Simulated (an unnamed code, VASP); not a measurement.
**One calculation of LiCl, two programs**

Contents of POSCAR:

```
LiCl
1.0
    3.9915386862      0.0000000000      0.0000000000
   -1.9957693431      3.4567739024      0.0000000000
    0.0000000000      0.0000000000      6.3800688566
Li Cl
2 2
Direct
    0.3333333333      0.6666666667     -0.0031270717
    0.6666666667      0.3333333333      0.4968729283
    0.3333333333      0.6666666667      0.3781270717
    0.6666666667      0.3333333333      0.8781270717
```

Contents of INCAR.step1:

```
SYSTEM = LiCl
PREC = Accurate
ENCUT = 520
ISMEAR = 0
SIGMA = 0.01
LREAL = .FALSE.
LASPH = .TRUE.
NELM = 100
NBANDS = 18
GGA = PE
ALGO = Normal
EDIFF = 1E-4
LWAVE = .TRUE.
LCHARG = .FALSE.
```

INCAR.step2

```
SYSTEM = LiCl
PREC = Accurate
ENCUT = 520
EDIFF = 1E-7
ISMEAR = 0
SIGMA = 0.01
LREAL = .FALSE.
LASPH = .TRUE.
NELM = 100
ALGO = Normal
ISIF = 2
LWAVE = .FALSE.
LCHARG = .TRUE.
METAGGA = R2SCAN
LMIXTAU = .TRUE.
LELF = .TRUE.
LVHAR = .TRUE.
NBANDS = 18
ISTART = 1
```

The input KPOINTS:

```
regular mesh
0
G
  12 12 4
  0 0 0
```

Input for the unnamed code:

```yaml
crystal:
  lattice:
    - [3.9915386862, 0.0, 0.0]
    - [-1.9957693431, 3.4567739024, 0.0]
    - [0.0, 0.0, 6.3800688566]
  atoms:
    - { symbol: Li, position: [0.3333333333, 0.6666666667, -0.0031270717] }
    - { symbol: Li, position: [0.6666666667, 0.3333333333, 0.4968729283] }
    - { symbol: Cl, position: [0.3333333333, 0.6666666667, 0.3781270717] }
    - { symbol: Cl, position: [0.6666666667, 0.3333333333, 0.8781270717] }
kpoints:
  mp_grid: { grid: [12, 12, 4] }
  band_path:
    path:
      - [0.0, 0.0, 0.0]
      - [0.5, 0.0, 0.0]
      - [0.3333333333, 0.3333333333, 0.0]
      - [0.0, 0.0, 0.5]
      - [0.5, 0.0, 0.5]
      - [0.3333333333, 0.3333333333, 0.5]
    npoints: 1
hamiltonian:
  xc: r2scan
scf:
  occupations: { method: fixed }
  n_extra_bands: 5
output:
  forces: true
  stress: true
  eigenvalues: true
```

Change from the starting cell: hydrostatic strain +2.5%.

Alike in both runs: task single point; functional r2SCAN; k mesh 12 × 12 × 4; no spin polarisation.

|  | VASP | unnamed code |
| --- | --- | --- |
| version | VASP 6.6.1 | unnamed code |
| potentials or method | VASP PAW PBE potentials, release 64 (Li_sv, Cl) | plane waves, PAW |
| plane-wave cutoff (eV) | 520 | 500 |
| occupations | gaussian, width 0.01 eV | fixed |
| valence electrons in the cell | 20 | 20 |

|  | VASP | unnamed code | unnamed code less VASP |
| --- | --- | --- | --- |
| gap on the k mesh at the Fermi level (eV) | 6.47 | 6.42 | -0.048 |

VASP's potentials were made for PBE, not for r2SCAN.

Noted on VASP's run: the cutoff is under 1.25 times that of the potentials, so the pressure is a little rough.

How long it took:

- unnamed code: 6.3 s of wall time on 4 threads of an Arm Neoverse V1, started by `dft run input.yaml --threads 4 --pin off --max-ram 4608MiB --backend cpu --events-out ev --progress --plain --runs-dir out`.

Each time is that of a single run on a host shared with other jobs, which can slow it. A run may also have computed things that aren't shown. The unnamed code was a development build.
